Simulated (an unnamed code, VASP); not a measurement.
## TaN in VASP and in the unnamed code

```
Ta N
1.0
     2.93800    0.00000    0.00000
    -1.46900    2.54438    0.00000
     0.00000    0.00000    2.88300
Ta N
1 1
Cartesian
  0.0000 1.6963 1.4415
  0.0000 0.0000 0.1875
```

Change from the starting cell: all N atoms moved +0.188 Å, as atom 2 along Cartesian [0 0 1].

Alike in both runs: task single point; functional r2SCAN; k mesh 18 × 18 × 16; occupations gaussian, width 0.15 eV; no spin polarisation.

|  | VASP | unnamed code |
| --- | --- | --- |
| version | VASP 6.6.1 | unnamed code |
| potentials or method | VASP PAW PBE potentials, release 64 (Ta_sv_GW, N) | scalar-relativistic, plane waves, PAW |
| plane-wave cutoff (eV) | 770 | 500 |
| valence electrons in the cell | 18 | 18 |

```csv
,VASP,unnamed code,unnamed code less VASP
gap on the k mesh at the Fermi level (eV),none,none,-
pressure (GPa),7.3,7.3,-0.08
"traceless stress, the component that is largest in VASP (GPa)",1.73,1.67,-0.058
rms of the force components (eV/Å),1.692,1.679,-0.0130
```

VASP's potentials were made for PBE, not for r2SCAN. Atom by atom the forces differ by 0.013 eV/Å (rms over components). A gap of «none» marks a metal or a gap that the smearing closes. With one functional, cell and mesh, what is left measures potentials, basis and numerics.

Spin-orbit coupling is off throughout.

Time and hardware:

|  | VASP | unnamed code |
| --- | --- | --- |
| wall time | not given | 14 s |
| run on | 1 core | 1 thread |
| processor | Intel Xeon Platinum 8259CL (Skylake/Cascade Lake) | virtual AMD Turin (Zen 5) |
| launch command | `mpirun -np 1 vasp_std > vasp.out` | `dft run input.yaml --threads 1 --pin off --max-ram 2560MiB --backend cpu --events-out ev --progress --plain --runs-dir out` |

Each time is that of a single run on a shared host, so it is rough. A time includes anything else that the run computed. The unnamed code was a development build. These times show the scale of the cost.
